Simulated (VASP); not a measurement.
Wanted: the native input for a VASP 6.6.1 run.

| Property | Result |
| --- | --- |
| Task | single point |
| Functional | PBE |
| Potentials or basis | VASP PAW PBE potentials, release 64 (Si) |
| Cutoff | 500 eV |
| k mesh | 12 × 12 × 12 |
| Occupations | gaussian, width 0.01 eV |
| Spin | no spin polarisation |
| Dipole correction | no |
| Further INCAR settings | ALGO = Normal; EDIFF = 1e-06; NBANDS = 11 |

The structure of Si lies in POSCAR:

```
Si
1.0
    0.0000000000      2.6600660782      2.6600660782
    2.6600660782      0.0000000000      2.6600660782
    2.6600660782      2.6600660782      0.0000000000
Si
2
Direct
    0.0000000000      0.0000000000      0.0000000000
    0.2500000000      0.2500000000      0.2500000000
```

These files were run (other wordings do the same):

INCAR

```
SYSTEM = Si
  ALGO = Normal
  EDIFF = 1E-6
  ENCUT = 500
  GGA = PE
  GGA_COMPAT = .FALSE.
  ISIF = 2
  ISMEAR = 0
  LASPH = .TRUE.
  LCHARG = .FALSE.
  LREAL = .FALSE.
  LWAVE = .FALSE.
  NBANDS = 11
  NELM = 120
  PREC = Accurate
  SIGMA = 0.01
```

KPOINTS

```
k-points
0
G
  12 12 12
  0 0 0
```

Potentials or basis: VASP PAW PBE potentials, release 64 (Si).

Command:

```sh
$ cat potpaw_PBE.64/Si/POTCAR > POTCAR
$ mpirun -np 1 vasp_std > vasp.out
```

Results of the run:

```yaml
Pressure: 8.8 GPa
Band_gap_on_the_k_mesh: 0.45 eV (least direct gap 2.59 eV)
```

Caveat: the cell stands under pressure.

Wall time 36 s on 1 thread of Intel Xeon 8259CL, on a shared host, peak memory 0.16 GiB.
